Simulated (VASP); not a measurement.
A run of VASP 6.6.1 is set up as follows.

INCAR

```
SYSTEM = Si3Ru4
PREC = Accurate
ENCUT = 500
EDIFF = 1E-6
ISMEAR = 0
SIGMA = 0.2
LREAL = .False.
LASPH = .True.
NELM = 120
ALGO = Normal
ISIF = 2
LWAVE = .False.
LCHARG = .True.
GGA = PE
LELF = .True.
LVHAR = .True.
NBANDS = 43
GGA_COMPAT = .False.
```

File KPOINTS:

```
Automatic mesh
0
Gamma
  5 5 3
  0 0 0
```

POSCAR

```
Si3Ru4
1.0
    4.2668638923      0.0000000000      0.0000000000
   -2.1334319462      3.6952125252      0.0000000000
    0.0000000000      0.0000000000      7.0335966283
Si Ru
3 4
Direct
    0.3333333333      0.6666666667      0.5000000000
    0.6666666667      0.3333333333      0.5000000000
    0.0000000000      0.0000000000      0.5000000000
    0.3333333333      0.6666666667      0.0000000000
    0.6666666667      0.3333333333      0.0000000000
    0.0000000000      0.0000000000      0.8192466763
    0.0000000000      0.0000000000      0.1807533237
```

Potentials or basis: VASP PAW PBE potentials, release 64 (Si, Ru_pv).

The run is started by

```bash
$ cat potpaw_PBE.64/Si/POTCAR potpaw_PBE.64/Ru_pv/POTCAR > POTCAR
$ mpirun -np 1 vasp_std > vasp.out
```

Problem. Estimate the pressure.

Solution. 0.0 GPa.

Problem. Predict the largest force.

Solution. 0.031 eV/Å.

Problem. Predict the band gap on the k mesh.

Solution. Zero (band 34 reaches 9.56 eV, above the bottom of band 35 at 9.20 eV).

Forces in eV/Å, atoms in the order of the input:
```
Si   0.000  0.000  0.000
Si   0.000  0.000  0.000
Si   0.000  0.000  0.000
Ru   0.000  0.000  0.000
Ru   0.000  0.000  0.000
Ru   0.000  0.000  0.031
Ru   0.000  0.000 -0.031
```

The PBE single point behind this (7 atoms in its input) took 47 s (wall time) on one MPI rank of Intel Xeon Platinum 8259CL (Skylake/Cascade Lake). The host was shared, so the time is rough.
